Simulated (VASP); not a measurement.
# CaF2 (Fm-3m) in VASP: single point with r2SCAN

Aim: the single point of CaF2 with r2SCAN.

Program: VASP 6.6.1. These are calculated values, not measurements. Logs are shortened: lines on timing, memory, paths and dates and some standing lists are left out, and cuts for length are marked.

## 1. The cell of the first run

The structure is cubic, space group Fm-3m (No. 225). The conventional cell has a = 5.439 Å, b = 5.439 Å, c = 5.439 Å, α = 90.00°, β = 90.00°, γ = 90.00°. Ca (site symmetry m-3m) has 8 F at 2.36 Å within 3.1 Å. F (site symmetry -43m) has 4 Ca at 2.36 Å and 6 F at 2.72 Å within 3.1 Å.

## 2. Single point, r2SCAN

File POSCAR:

```
CaF2
1.0
    0.0000000000      2.7195928861      2.7195928861
    2.7195928861      0.0000000000      2.7195928861
    2.7195928861      2.7195928861      0.0000000000
Ca F
1 2
Direct
    0.0000000000      0.0000000000      0.0000000000
    0.2500000000      0.2500000000      0.2500000000
    0.7500000000      0.7500000000      0.7500000000
```

File INCAR.step1:

```
SYSTEM = CaF2
ALGO = Normal ; EDIFF = 1E-5
ENCUT = 660 ; GGA = PE
GGA_COMPAT = .FALSE. ; ISMEAR = 0
LASPH = .TRUE. ; LCHARG = .FALSE.
LREAL = .FALSE. ; LWAVE = .TRUE.
NBANDS = 19 ; NELM = 120
PREC = Accurate ; SIGMA = 0.01
```

File INCAR.step2:

```
SYSTEM = CaF2
ALGO = Normal ; EDIFF = 1E-6
ENCUT = 660 ; GGA_COMPAT = .FALSE.
ISIF = 2 ; ISMEAR = 0
ISTART = 1 ; LASPH = .TRUE.
LCHARG = .FALSE. ; LMIXTAU = .TRUE.
LREAL = .FALSE. ; LWAVE = .FALSE.
METAGGA = R2SCAN ; NBANDS = 19
NELM = 120 ; PREC = Accurate
SIGMA = 0.01
```

File KPOINTS:

```
k-points
0
G
  6 6 6
  0 0 0
```

Potentials or basis: VASP PAW PBE potentials, release 64 (Ca_sv, F).

Launch:

```
$ cat potpaw_PBE.64/Ca_sv/POTCAR potpaw_PBE.64/F/POTCAR > POTCAR
$ cp INCAR.step1 INCAR
$ mpirun -np 1 vasp_std > vasp.out
$ cp INCAR.step2 INCAR
$ mpirun -np 1 vasp_std > vasp.out
```

OUTCAR:

```text
SYSTEM = CaF2
   EDIFF = 1E-6
   ENCUT = 660
   ISIF = 2
   ISMEAR = 0
   ISTART = 1
   LASPH = .TRUE.
   LREAL = .FALSE.
   METAGGA = R2SCAN
   NELM = 120
   PREC = Accurate

 ion  position               nearest neighbor table
   1  0.000  0.000  0.000-   2 2.36   3 2.36   3 2.36   3 2.36   3 2.36   2 2.36   2 2.36   2 2.36

   2  0.250  0.250  0.250-   1 2.36   1 2.36   1 2.36   1 2.36
   3  0.750  0.750  0.750-   1 2.36   1 2.36   1 2.36   1 2.36

  LATTYP: Found a face centered cubic cell.
 ALAT       =     5.4391857722

  Lattice vectors:

 A1 = (   0.0000000000,   2.7195928861,   2.7195928861)
 A2 = (   2.7195928861,   0.0000000000,   2.7195928861)
 A3 = (   2.7195928861,   2.7195928861,   0.0000000000)

Analysis of symmetry for initial positions (statically):
=====================================================================
 Subroutine PRICEL returns:
 Original cell was already a primitive cell.

 Routine SETGRP: Setting up the symmetry group for a
 face centered cubic supercell.

 Subroutine GETGRP returns: Found 48 space group operations
 (whereof 48 operations were pure point group operations)
 out of a pool of 48 trial point group operations.

The static configuration has the point symmetry O_h .

Analysis of symmetry for dynamics (positions and initial velocities):
=====================================================================
 Subroutine PRICEL returns:
 Original cell was already a primitive cell.

 Routine SETGRP: Setting up the symmetry group for a
 face centered cubic supercell.

 Subroutine GETGRP returns: Found 48 space group operations
 (whereof 48 operations were pure point group operations)
 out of a pool of 48 trial point group operations.

The dynamic configuration has the point symmetry O_h .

 Subroutine INISYM returns: Found 48 space group operations
 (whereof 48 operations are pure point group operations),
 and found     1 'primitive' translations

----------------------------------------------------------------------------------------

                                     Primitive cell

  volume of cell :      40.2292

  direct lattice vectors                    reciprocal lattice vectors
     0.000000000  2.719592886  2.719592886    -0.183851047  0.183851047  0.183851047
     2.719592886  0.000000000  2.719592886     0.183851047 -0.183851047  0.183851047
     2.719592886  2.719592886  0.000000000     0.183851047  0.183851047 -0.183851047

  length of vectors
     3.846085144  3.846085144  3.846085144     0.318439355  0.318439355  0.318439355

  position of ions in fractional coordinates (direct lattice)
     0.000000000  0.000000000  0.000000000
     0.250000000  0.250000000  0.250000000
     0.750000000  0.750000000  0.750000000

  ion indices of the primitive-cell ions
   primitive index   ion index
                 1           1
                 2           2
                 3           3

----------------------------------------------------------------------------------------

 KPOINTS: k-points

Automatic generation of k-mesh.
 Grid dimensions read from file:
 generate k-points for:    6    6    6

 Generating k-lattice:

  Cartesian coordinates                     Fractional coordinates (reciprocal lattice)
    -0.030641841  0.030641841  0.030641841     0.166666667  0.000000000  0.000000000
     0.030641841 -0.030641841  0.030641841     0.000000000  0.166666667  0.000000000
     0.030641841  0.030641841 -0.030641841     0.000000000  0.000000000  0.166666667

  Length of vectors
     0.053073226  0.053073226  0.053073226

  Shift w.r.t. Gamma in fractional coordinates (k-lattice)
     0.000000000  0.000000000  0.000000000

 Subroutine IBZKPT returns following result:
 ===========================================

 Found     16 irreducible k-points:

 Following reciprocal coordinates:
            Coordinates               Weight
  0.000000  0.000000  0.000000      1.000000
  0.166667  0.000000  0.000000      8.000000
  0.333333  0.000000  0.000000      8.000000
  0.500000  0.000000  0.000000      4.000000
  0.166667  0.166667  0.000000      6.000000
  0.333333  0.166667  0.000000     24.000000
[... 8 lines left out ...]
 -0.333333  0.333333  0.166667     24.000000
 -0.333333  0.500000  0.166667     12.000000
   k-points           NKPTS =     16   k-points in BZ     NKDIM =     16   number of bands    NBANDS=     19
   number of dos      NEDOS =    301   number of ions     NIONS =      3
   total plane-waves  NPLWV =  32768
   dimension x,y,z NGX =    32 NGY =   32 NGZ =   32
   dimension x,y,z NGXF=    64 NGYF=   64 NGZF=   64
   ions per type =               1   2
   NGX,Y,Z   is equivalent  to a cutoff of  13.83, 13.83, 13.83 a.u.
   NGXF,Y,Z  is equivalent  to a cutoff of  27.66, 27.66, 27.66 a.u.
 SYSTEM =  CaF2
   PREC   = accura    normal or accurate (medium, high low for compatibility)
   ISTART =      1    job   : 0-new  1-cont  2-samecut
   ICHARG =      0    charge: 1-file 2-atom 10-const
   ISPIN  =      1    spin polarized calculation?
   LNONCOLLINEAR =      F non collinear calculations
   LSORBIT =      F    spin-orbit coupling
   LASPH  =      T    aspherical Exc in radial PAW
   ENCUT  =  660.0 eV  48.51 Ry    6.96 a.u.   8.06  8.06  8.06*2*pi/ulx,y,z
   NELM   =    120;   NELMIN=  2; NELMDL=  0     # of ELM steps
   EDIFF  = 0.1E-05   stopping-criterion for ELM
   LREAL  =      F    real-space projection
   EDIFFG = 0.1E-04   stopping-criterion for IOM
   NSW    =      0    number of steps for IOM
   IBRION =     -1    ionic relax: 0-MD 1-quasi-New 2-CG
   NFREE  =      0    steps in history (QN), initial steepest desc. (CG)
   ISIF   =      2    stress and relaxation
   ISYM   =      2    0-nonsym 1-usesym 2-fastsym
   POTIM  = 0.5000    time-step for ionic-motion
   TEBEG  =    0.0;   TEEND  =   0.0 temperature during run
   PSTRESS=    0.0 pullay stress
   NELECT =      24.0000    total number of electrons
   NUPDOWN=      -1.0000    fix difference up-down
   EMIN   =  10.00;   EMAX   =-10.00  energy-range for DOS
   EFERMI =   0.00;   METHOD = LEGACY
   ISMEAR =     0;   SIGMA  =   0.01  broadening in eV -4-tet -1-fermi 0-gaus
   EFERMI_NEDOS =   21; number of points for ismear=-14 and -15
   IALGO  =     38    algorithm
   IMIX   =      4    mixing-type and parameters
     AMIX     =   0.40;   BMIX     =  1.00
     AMIX_MAG =   1.60;   BMIX_MAG =  1.00
  volume/ion in A,a.u.               =      13.41        90.49
  Fermi-wavevector in a.u.,A,eV,Ry     =   1.378155  2.604335 25.841692  1.899311
  Thomas-Fermi vector in A             =   2.503242
   LORBIT       =      0    0 simple, 1 ext, 2 COOP (PROOUT), +10 PAW based schemes
   METAGGA = R2SCAN    functional components
   LHFCALC =     F    Hartree Fock is set to
   AEXX    =    0.0000 exact exchange contribution
   IVDW    =     0    specifies the selected vdW correction
   LEPSILON=     F    determine dielectric tensor
   LRPA    =     F    only Hartree local field effects (RPA)
 non-spin polarized calculation
 Gauss-broadening in eV      SIGMA  =   0.01
  energy-cutoff  :      660.00
  volume of cell :       40.23
 maximum number of plane-waves:      1572
   NGX = 17   NGY = 17   NGZ = 17

 number of electron      23.9999986 magnetization

 Free energy of the ion-electron system (eV)
  ---------------------------------------------------
  ext. energy  EPLUGINS =         0.00000000
  ---------------------------------------------------
  free energy    TOTEN  =       -25.95866767 eV

  energy without entropy =      -25.95866767  energy(sigma->0) =      -25.95866767

 E-fermi :  -1.3489     XC(G=0): -10.3114

 val. band max:       -1.4802441120   @ k =   0.5000   0.5000   0.0000
 cond. band min:       6.5457607664   @ k =   0.0000   0.0000   0.0000
 fundamental gap:      8.0260048784
 Fermi energy:        -1.3489437420

 k-point     1 :       0.0000    0.0000    0.0000
  band No.  band energies     occupation
      1     -38.6637      2.00000
      2     -22.5739      2.00000
      3     -21.8059      2.00000
      4     -18.7267      2.00000
      5     -18.7267      2.00000
      6     -18.7267      2.00000
[... 11 lines left out ...]
     18      10.7824      0.00000
     19      16.4609      0.00000

 k-point     2 :       0.1667    0.0000    0.0000
  band No.  band energies     occupation
      1     -38.6547      2.00000
      2     -22.6190      2.00000
      3     -21.8762      2.00000
      4     -18.7378      2.00000
      5     -18.7378      2.00000
      6     -18.6297      2.00000
[... 11 lines left out ...]
     18      10.7103      0.00000
     19      15.3068      0.00000

 k-point     3 :       0.3333    0.0000    0.0000
  band No.  band energies     occupation
      1     -38.6365      2.00000
      2     -22.6522      2.00000
      3     -22.0813      2.00000
      4     -18.7598      2.00000
      5     -18.7598      2.00000
      6     -18.4205      2.00000
[... 11 lines left out ...]
     18      10.5673      0.00000
     19      13.8176      0.00000

 k-point     4 :       0.5000    0.0000    0.0000
  band No.  band energies     occupation
      1     -38.6274      2.00000
      2     -22.6237      2.00000
      3     -22.2307      2.00000
      4     -18.7708      2.00000
      5     -18.7708      2.00000
      6     -18.3103      2.00000
[... 231 lines left out ...]
     18      11.4302      0.00000
     19      14.9038      0.00000

 k-point    15 :      -0.3333    0.3333    0.1667
  band No.  band energies     occupation
      1     -38.6184      2.00000
      2     -22.5349      2.00000
      3     -22.4396      2.00000
      4     -18.8158      2.00000
      5     -18.5258      2.00000
      6     -18.4197      2.00000
[... 11 lines left out ...]
     18      12.5691      0.00000
     19      14.3649      0.00000

 k-point    16 :      -0.3333    0.5000    0.1667
  band No.  band energies     occupation
      1     -38.6154      2.00000
      2     -22.6727      2.00000
      3     -22.3182      2.00000
      4     -18.8383      2.00000
      5     -18.6310      2.00000
      6     -18.2852      2.00000
[... 11 lines left out ...]
     18      13.7962      0.00000
     19      14.2560      0.00000

------------------------ aborting loop because EDIFF is reached ----------------------------------------

  FORCE on cell =-STRESS in cart. coord.  units (eV):
  Direction    XX          YY          ZZ          XY          YZ          ZX
  --------------------------------------------------------------------------------------
  -------------------------------------------------------------------------------------
  Total        0.1036844      0.1036844      0.1036844     -0.0000000      0.0000000      0.0000000
  in kB        4.1293546      4.1293546      4.1293546     -0.0000000      0.0000000      0.0000000
  external PRESSURE =       4.1293546 kB  Pullay stress =       0.0000000 kB

 VOLUME and BASIS-vectors are now :
 -----------------------------------------------------------------------------
  energy-cutoff  :      660.00
  volume of cell :       40.23
      direct lattice vectors                 reciprocal lattice vectors
     0.000000000  2.719592886  2.719592886    -0.183851047  0.183851047  0.183851047
     2.719592886  0.000000000  2.719592886     0.183851047 -0.183851047  0.183851047
     2.719592886  2.719592886  0.000000000     0.183851047  0.183851047 -0.183851047

 POSITION                                       TOTAL-FORCE (eV/Angst)
 -----------------------------------------------------------------------------------
      0.00000      0.00000      0.00000        -0.000000     -0.000000     -0.000000
      1.35980      1.35980      1.35980         0.000000      0.000000      0.000000
      4.07939      4.07939      4.07939        -0.000000     -0.000000     -0.000000
 -----------------------------------------------------------------------------------
    total drift:                                0.000000     -0.000000      0.000000

  FREE ENERGIE OF THE ION-ELECTRON SYSTEM (eV)
  ---------------------------------------------------
  free  energy   TOTEN  =       -25.9586676715 eV

  energy  without entropy=      -25.9586676715  energy(sigma->0) =      -25.95866767
```

It took 1.9 min on 1 thread of AMD EPYC 7R13, shared host; peak memory 0.19 GiB.

What came out:

| Quantity | Value |
| --- | --- |
| Free energy | -25.9587 eV |
| Pressure | 0.4 GPa |
| Band gap on the k mesh | 8.03 eV (least direct gap 8.29 eV) |

Levels at points of the mesh, in eV from the valence-band top:
```csv
k point,band 9,band 10,band 11,band 12,band 13,band 14,band 15,band 16
"(0.00, 0.00, 0.00)",-2.14,-0.26,-0.26,-0.26,8.03,10.06,10.06,12.26
"(0.50, 0.00, 0.00)",-1.28,-1.26,-0.84,-0.84,10.26,10.26,10.75,11.29
"(0.50, 0.50, 0.00)",-1.67,-0.36,-0.36,0.00,8.79,10.52,11.00,11.88
```

Caveat: the PAW data sets were made with another functional, which shifts forces and pressure a little. A k mesh can miss the band edges.
